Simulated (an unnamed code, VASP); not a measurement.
Ti2C: VASP beside the unnamed code

```
CELL_PARAMETERS angstrom
1.56097 0.90123 4.87712
-1.56097 0.90123 4.87712
0.00000 -1.80246 4.87712
ATOMIC_POSITIONS crystal
Ti 0.75450 0.75450 0.75450
Ti 0.24550 0.24550 0.24550
C 0.50000 0.50000 0.50000
```

Alike in both runs: task single point; functional PBEsol; k mesh 10 × 10 × 10; occupations fermi-dirac, width 0.05 eV; no spin polarisation.

|  | VASP | unnamed code |
| --- | --- | --- |
| version | VASP 6.6.1 | unnamed code |
| potentials or method | VASP PAW PBE potentials, release 64 (Ti_sv, C) | unnamed-code PAW |
| plane-wave cutoff (eV) | 520 | 420 |
| valence electrons in the cell | 28 | 28 |

```csv
,VASP,unnamed code,unnamed code less VASP
gap on the k mesh at the Fermi level (eV),none,none,-
pressure (GPa),-10.9,-11.0,-0.16
"traceless stress, the component that is largest in VASP (GPa)",0.59,0.62,+0.023
rms of the force components (eV/Å),0.262,0.273,+0.0109
```

VASP's potentials were made for PBE, not for PBEsol. Atom by atom the forces differ by 0.011 eV/Å (rms over components). A gap of «none» marks a metal or a gap that the smearing closes. With one functional, cell and mesh, what is left measures potentials, basis and numerics.

Cost of the runs:

|  | VASP | unnamed code |
| --- | --- | --- |
| wall time | not given | 2.9 s |
| run on | 1 core | 1 thread |
| processor | Intel Xeon Platinum 8488C (Sapphire Rapids) | Intel Xeon at 2.3 GHz |
| launch command | `mpirun -np 1 vasp_std > vasp.out` | `dft run input.yaml --threads 1 --pin off --max-ram 3584MiB --backend cpu --events-out ev --progress --plain --runs-dir out` |

Each run was timed once on a shared host, so it is rough. A time includes anything else that the run computed. The unnamed code was a development build. These times show the scale of the cost.
